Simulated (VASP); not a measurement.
# NaCl (Fm-3m) in VASP: vibrations by perturbation theory with PBE

Aim: the vibrations by perturbation theory of NaCl with PBE.

Program: VASP 6.6.1. These are calculated values, not measurements. Logs are shortened: lines on timing, memory, paths and dates and some standing lists are left out, and cuts for length are marked.

## Step 1: The cell of the first run

The structure is cubic, space group Fm-3m (No. 225). Conventional cell: a = 5.695 Å, b = 5.695 Å, c = 5.695 Å, α = 90.00°, β = 90.00°, γ = 90.00°. Na (site symmetry m-3m) has 6 Cl at 2.85 Å within 3.8 Å. Within 3.8 Å of Cl (site symmetry m-3m) lie 6 Na at 2.85 Å.

## Step 2: Vibrations by perturbation theory, PBE

File INCAR:

```
SYSTEM = NaCl
PREC     = Accurate       ! precision mode
ENCUT    = 520            ! plane-wave cutoff, eV
EDIFF    = 1E-8           ! SCF threshold, eV
ISMEAR   = 0              ! smearing method
SIGMA    = 0.01           ! smearing width, eV
LREAL    = .False.        ! projectors in reciprocal space
LASPH    = .True.         ! aspherical terms in the spheres
NELM     = 80             ! most SCF steps
ALGO     = Normal         ! electronic algorithm
ISIF     = 2              ! what is computed and relaxed
LWAVE    = .False.        ! write WAVECAR
LCHARG   = .False.        ! write CHGCAR
GGA      = PE             ! functional
IBRION   = 8              ! ionic algorithm
NSW      = 1              ! ionic steps
LEPSILON = .True.         ! dielectric tensor by DFPT
```

File KPOINTS:

```
Automatic mesh
0
Gamma
  8 8 8
  0 0 0
```

File POSCAR:

```
NaCl
1.0
    0.0000000000      2.8476303195      2.8476303195
    2.8476303195      0.0000000000      2.8476303195
    2.8476303195      2.8476303195      0.0000000000
Na Cl
1 1
Direct
    0.0000000000      0.0000000000      0.0000000000
    0.5000000000      0.5000000000      0.5000000000
```

Potentials or basis: VASP PAW PBE potentials, release 64 (Na_pv, Cl).

Run with:

```
> cat potpaw_PBE.64/Na_pv/POTCAR potpaw_PBE.64/Cl/POTCAR > POTCAR
> mpirun -np 1 vasp_std > vasp.out
```

OUTCAR:

```text
SYSTEM = NaCl
   PREC = Accurate
   ENCUT = 520
   EDIFF = 1E-8
   ISMEAR = 0
   LREAL = .False.
   LASPH = .True.
   NELM = 80
   ISIF = 2
   GGA = PE
   IBRION = 8
   NSW = 1
   LEPSILON = .True.

 ion  position               nearest neighbor table
   1  0.000  0.000  0.000-
   2  0.500  0.500  0.500-

  LATTYP: Found a face centered cubic cell.
 ALAT       =     5.6952606390

  Lattice vectors:

 A1 = (   0.0000000000,   2.8476303195,   2.8476303195)
 A2 = (   2.8476303195,   0.0000000000,   2.8476303195)
 A3 = (   2.8476303195,   2.8476303195,   0.0000000000)

Analysis of symmetry for initial positions (statically):
=====================================================================
 Subroutine PRICEL returns:
 Original cell was already a primitive cell.

 Routine SETGRP: Setting up the symmetry group for a
 face centered cubic supercell.

 Subroutine GETGRP returns: Found 48 space group operations
 (whereof 48 operations were pure point group operations)
 out of a pool of 48 trial point group operations.

The static configuration has the point symmetry O_h .

Analysis of symmetry for dynamics (positions and initial velocities):
=====================================================================
 Subroutine PRICEL returns:
 Original cell was already a primitive cell.

 Routine SETGRP: Setting up the symmetry group for a
 face centered cubic supercell.

 Subroutine GETGRP returns: Found 48 space group operations
 (whereof 48 operations were pure point group operations)
 out of a pool of 48 trial point group operations.

The dynamic configuration has the point symmetry O_h .

 Subroutine INISYM returns: Found 48 space group operations
 (whereof 48 operations are pure point group operations),
[... 566 lines left out ...]

 INTERNAL STRAIN TENSOR  FOR ION    2  DIRECTION 1   (eV/Angst):
 -----------------------------------------------------------------------------
     0.00280 -0.00000  0.00000
     0.00000  0.00349  0.00000
     0.00000  0.00000  0.00349

 MACROSCOPIC STATIC DIELECTRIC TENSOR (including local field effects in DFT)
 ------------------------------------------------------
           2.478932    -0.000000    -0.000000
          -0.000000     2.478932     0.000000
          -0.000000     0.000000     2.478932
 ------------------------------------------------------

 PIEZOELECTRIC TENSOR (including local field effects)  for field in x, y, z        (e  Angst)
          XX          YY          ZZ          XY          YZ          ZX
  --------------------------------------------------------------------------------
  x     0.00000     0.00000     0.00000     0.00000     0.00000     0.00000
  y     0.00000     0.00000     0.00000     0.00000     0.00000     0.00000
  z     0.00000     0.00000     0.00000     0.00000     0.00000     0.00000

 PIEZOELECTRIC TENSOR (including local field effects)  for field in x, y, z        (C/m^2)
          XX          YY          ZZ          XY          YZ          ZX
  --------------------------------------------------------------------------------
  x     0.00000     0.00000     0.00000     0.00000     0.00000     0.00000
  y     0.00000     0.00000     0.00000     0.00000     0.00000     0.00000
  z     0.00000     0.00000     0.00000     0.00000     0.00000     0.00000

 BORN EFFECTIVE CHARGES (including local field effects) (in |e|, cummulative output)
 ---------------------------------------------------------------------------------
 ion    1
    1     1.10424     0.00000     0.00000
    2     0.00000     1.10424     0.00000
    3     0.00000     0.00000     1.10424
 ion    2
    1    -1.10424     0.00000     0.00000
    2     0.00000    -1.10424     0.00000
    3     0.00000     0.00000    -1.10424

 INTERNAL STRAIN TENSOR FOR ION    2 for displacements in x,y,z  (eV/Angst):
          X           Y           Z          XY          YZ          ZX
  --------------------------------------------------------------------------------
  x     0.00000     0.00000     0.00000     0.00000     0.00000     0.00000
  y     0.00000     0.00000     0.00000     0.00000     0.00000     0.00000
  z     0.00000     0.00000     0.00000     0.00000     0.00000     0.00000

 SECOND DERIVATIVES (NOT SYMMETRIZED)
 ------------------------------------
               1X          1Y          1Z          2X          2Y          2Z
  1X    -1.141369    0.000000    0.000000    1.141369    0.000000    0.000000
  1Y     0.000000   -1.141369    0.000000    0.000000    1.141369    0.000000
  1Z     0.000000    0.000000   -1.141369    0.000000    0.000000    1.141369
  2X     1.181748    0.000000    0.000000   -1.181748    0.000000    0.000000
  2Y     0.000000    1.181748    0.000000    0.000000   -1.181748    0.000000
  2Z     0.000000    0.000000    1.181748    0.000000    0.000000   -1.181748

 Eigenvectors and eigenvalues of the dynamical matrix
 ----------------------------------------------------

   1 f  =    4.503509 THz    28.296379 2PiTHz  150.220876 cm-1    18.625006 meV
             X         Y         Z           dx          dy          dz
      0.000000  0.000000  0.000000     0.000000    0.773489    0.000000
      2.847630  2.847630  2.847630     0.000000   -0.633810    0.000000
[... 21 lines left out ...]
   6 f/i=    0.038378 THz     0.241134 2PiTHz    1.280144 cm-1     0.158718 meV
             X         Y         Z           dx          dy          dz
      0.000000  0.000000  0.000000     0.000000    0.000000   -0.633810
      2.847630  2.847630  2.847630     0.000000    0.000000   -0.773489

--------------------------------------------------------------------------------------------------------

 MACROSCOPIC STATIC DIELECTRIC TENSOR IONIC CONTRIBUTION
 ------------------------------------------------------
           4.112499     0.000000    -0.000000
           0.000000     4.112499     0.000000
          -0.000000     0.000000     4.112499
 ------------------------------------------------------

 ELASTIC MODULI CONTR FROM IONIC RELAXATION (kBar)
 Direction    XX          YY          ZZ          XY          YZ          ZX
 --------------------------------------------------------------------------------
 XX           0.0000      0.0000      0.0000      0.0000      0.0000      0.0000
 YY           0.0000      0.0000      0.0000      0.0000      0.0000      0.0000
 ZZ           0.0000      0.0000      0.0000      0.0000      0.0000      0.0000
 XY           0.0000      0.0000      0.0000      0.0000      0.0000      0.0000
 YZ           0.0000      0.0000      0.0000      0.0000      0.0000      0.0000
 ZX           0.0000      0.0000      0.0000      0.0000      0.0000      0.0000
 --------------------------------------------------------------------------------

 PIEZOELECTRIC TENSOR IONIC CONTR  for field in x, y, z        (C/m^2)
          XX          YY          ZZ          XY          YZ          ZX
  --------------------------------------------------------------------------------
  x     0.00000     0.00000     0.00000     0.00000     0.00000     0.00000
  y     0.00000     0.00000     0.00000     0.00000     0.00000     0.00000
  z     0.00000     0.00000     0.00000     0.00000     0.00000     0.00000
```

stdout:

```text
POSCAR found type information on POSCAR NaCl
 POSCAR found :  2 types and       2 ions
 scaLAPACK will be used
 LDA part: xc-table for (Slater+PW92), standard interpolation
 POSCAR, INCAR and KPOINTS ok, starting setup
 FFT: planning ... GRIDC
 FFT: planning ... GRID_SOFT
 FFT: planning ... GRID
 WAVECAR not read
 entering main loop
[... 24 lines left out ...]
 dielectric tensor                  component  3 :     0.003     0.102     2.479
 Linear response DOF=           2
 Linear response progress:
 first order change of Fermi-energy  -0.32505E-04
 force on displaced ion       1 direction 1 :  -1.141   0.000   0.000
 Born effective charge ion    1 direction 1 :   1.104   0.000   0.000
 Linear response progress:
 first order change of Fermi-energy   0.20200E-03
 force on displaced ion       2 direction 1 :  -1.182   0.000   0.000
 Born effective charge ion    2 direction 1 :  -1.104   0.000   0.000
 Born effective charges drift removed
 Linear response finished
```

It took 4 min on 1 thread of AMD EPYC 7R13 (Zen 3), shared host; peak memory 0.21 GiB.

Results:

* Electronic dielectric tensor (diagonal): 2.48
* Born charges (mean of the diagonal): Na +1.10; Cl -1.10 e
* Highest phonon frequency at Γ, LO-TO splitting left out: 150 cm⁻¹

Phonon frequencies in cm⁻¹ (negative: imaginary):
```tsv
q point	frequencies
(0.000, 0.000, 0.000)	-1 -1 -1 150 150 150
```

Electronic dielectric tensor:
```
2.48 0.00 0.00
0.00 2.48 0.00
0.00 0.00 2.48
```

Born effective charge tensors (e):
atom 1, Na
```
1.10 0.00 0.00
0.00 1.10 0.00
0.00 0.00 1.10
```
atom 2, Cl
```
-1.10  0.00  0.00
 0.00 -1.10  0.00
 0.00  0.00 -1.10
```
